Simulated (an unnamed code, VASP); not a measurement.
## Two plane-wave programs on HfN

```xyz
2
Lattice="0.0000 2.4548 2.4548 2.4548 0.0000 2.4548 2.4548 2.4548 0.0000" Properties=species:S:1:pos:R:3 pbc="T T T"
Hf    0.0000    0.0000    0.0000
N     3.8338    3.5307    3.5307
```

Change from the starting cell: all N atoms moved +0.263 Å, as atom 2 towards its neighbour atom 1 (Hf) at 2.126 Å.

Alike in both runs: task single point; functional LDA; k mesh 16 × 16 × 16; occupations gaussian, width 0.15 eV; no spin polarisation.

|  | VASP | unnamed code |
| --- | --- | --- |
| version | VASP 6.6.1 | unnamed code |
| potentials or method | VASP PAW LDA potentials, release 64 (Hf_pv, N) | scalar-relativistic, plane waves, PAW |
| plane-wave cutoff (eV) | 520 | 420 |
| valence electrons in the cell | 15 | 31 |

The unnamed code gave:

| Quantity | Value |
| --- | --- |
| gap on the k mesh at the Fermi level (eV) | none |
| pressure (GPa) | -0.6 |
| traceless stress, the component that is largest in VASP (GPa) | -12.69 |
| rms of the force components (eV/Å) | 2.751 |

Task: Estimate VASP's values.

Result: gap on the k mesh at the Fermi level (eV): none; pressure (GPa): -0.7; traceless stress, the component that is largest in VASP (GPa): -12.87; rms of the force components (eV/Å): 2.781.

LDA's correlation is that of Perdew and Zunger in VASP and of Perdew and Wang (1992) in the unnamed code. Atom by atom the forces differ by 0.029 eV/Å (rms over components). A gap of «none» marks a metal or a gap that the smearing closes. VASP's potentials hold 15 valence electrons a cell and the unnamed code's 31, so a difference there can come from the potentials and not from the codes.

Spin-orbit coupling is off throughout.

How long it took:

|  | VASP | unnamed code |
| --- | --- | --- |
| wall time | not given | 23 s |
| run on | 1 core | 1 thread |
| processor | Intel Xeon Platinum 8259CL (Skylake/Cascade Lake) | Intel Xeon at 2.7 GHz |
| launch command | `mpirun -np 1 vasp_std > vasp.out` | `dft run input.yaml --threads 1 --pin off --max-ram 2560MiB --backend cpu --events-out ev --progress --plain --runs-dir out` |

Each run was timed once on a shared host, so it is rough. A run may also have computed things that aren't shown. The unnamed code was a development build.
